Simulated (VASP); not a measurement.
## Hf8O15 (a cell with a defect) (vacancy hop of O): single point with PBE

The system is Hf8O15 (a cell with a defect) (vacancy hop of O).

```
Hf O
1.0
     0.00000    5.06907    5.10110
     5.29363    0.00000    5.10110
     5.29363    5.06907    0.00000
Hf O
8 15
Direct
  0.24891 0.00675 0.02204
  0.73929 0.51974 0.50823
  0.23352 0.48717 0.00027
  0.76863 0.98492 0.48466
  0.22489 0.03032 0.50220
  0.72099 0.53884 0.01307
  0.25495 0.48352 0.48034
  0.76306 0.98542 0.96786
  0.03012 0.32042 0.06025
  0.54330 0.84134 0.52670
  0.90603 0.97107 0.15599
  0.11001 0.38770 0.35694
  0.60915 0.88610 0.84746
  0.35643 0.63519 0.10197
  0.84406 0.15960 0.62464
  0.13145 0.84381 0.41011
  0.43074 0.44798 0.69012
  0.41141 0.10646 0.13218
  0.87386 0.54731 0.68507
  0.22365 0.15431 0.71055
  0.73533 0.66433 0.19345
  0.07686 0.78722 0.82140
  0.58657 0.30168 0.34046
```

```json
{
 "Program": "VASP 6.6.1",
 "Task": "single point",
 "Functional": "PBE",
 "Potentials or basis": "VASP PAW PBE potentials, release 64 (Hf_pv, O)",
 "Cutoff": "520 eV",
 "k mesh": "1 × 1 × 1",
 "Occupations": "fermi-dirac, width 0.01 eV",
 "Spin": "no spin polarisation",
 "Dipole correction": "no",
 "Charge": "2",
 "Further INCAR settings": "ALGO = Normal; EDIFF = 1e-06; NBANDS = 102; NELECT = 168.0"
}
```

```json
{"Largest force": "0.209 eV/Å"}
```

Forces on the atoms (eV/Å):
```
Hf   0.002 -0.054  0.015
Hf  -0.010 -0.027  0.043
Hf   0.009 -0.069 -0.081
Hf  -0.008 -0.072 -0.016
Hf   0.091  0.041  0.014
Hf   0.139  0.051  0.072
Hf  -0.136  0.011 -0.036
Hf  -0.175  0.046 -0.104
O   -0.029 -0.031  0.049
O   -0.035 -0.026  0.011
O    0.017 -0.028  0.004
O   -0.021  0.035  0.011
O    0.003  0.059 -0.008
O    0.000  0.045  0.026
O    0.044  0.051  0.007
O   -0.003 -0.025 -0.007
O    0.054 -0.010  0.030
O   -0.006 -0.028  0.011
O    0.011 -0.047 -0.035
O   -0.002  0.009  0.020
O   -0.016  0.007 -0.014
O    0.053  0.053  0.004
O    0.020  0.010 -0.015
```

Levels at points of the mesh, in eV from the Fermi level:
```
           k point  band 81  band 82  band 83  band 84  band 85  band 86  band 87  band 88
(0.00, 0.00, 0.00)    -0.93    -0.66    -0.34    -0.32     2.74     4.12     4.29     4.44
```

It took 36 s on 1 thread of AMD EPYC 9R45 96-Core Processor (Zen 5), on a shared host, peak memory 0.35 GiB.

Caveat: the k points lie up to 1.06 Å⁻¹ apart; the cell carries a net charge on a neutralising background, which shifts energy and pressure; the cell is charged against a uniform background, so pressure and absolute levels hang on convention; spin-orbit coupling is left out, which moves the levels of the heavy elements.
